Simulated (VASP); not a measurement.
Input of a VASP 6.6.1 run:

INCAR

```
SYSTEM = Ti
PREC = Accurate
ENCUT = 500
EDIFF = 1E-6
ISMEAR = 0
SIGMA = 0.1
LREAL = .False.
LASPH = .True.
NELM = 120
ALGO = Normal
ISIF = 2
LWAVE = .False.
LCHARG = .False.
GGA = PS
NBANDS = 19
GGA_COMPAT = .False.
```

The input KPOINTS:

```
regular mesh
0
Gamma
  18 18 10
  0 0 0
```

The input POSCAR:

```
Ti
1.0
    2.9000872185      0.0000000000      0.0000000000
   -1.4500436093      2.5115492044      0.0000000000
    0.0000000000      0.0000000000      4.5905552106
Ti
2
Direct
    0.3333333333      0.6666666667      0.2500000000
    0.6666666667      0.3333333333      0.7500000000
```

Potentials or basis: VASP PAW PBE potentials, release 64 (Ti_sv).

Command:

```bash
$ cat potpaw_PBE.64/Ti_sv/POTCAR > POTCAR
$ mpirun -np 1 vasp_std > vasp.out
```

Question: Estimate the pressure.

Answer: -0.2 GPa.

Question: Predict the band gap on the k mesh.

Answer: Zero (bands 12 and 13 overlap by 1.11 eV).

Caveat: the PAW data sets were made with another functional, which shifts forces and pressure a little.

Run time: the PBEsol single point behind this (2 atoms in its input) took 1.7 min of wall time on one MPI rank of Intel Xeon (Emerald Rapids). The host was shared with other jobs, which can slow a run.
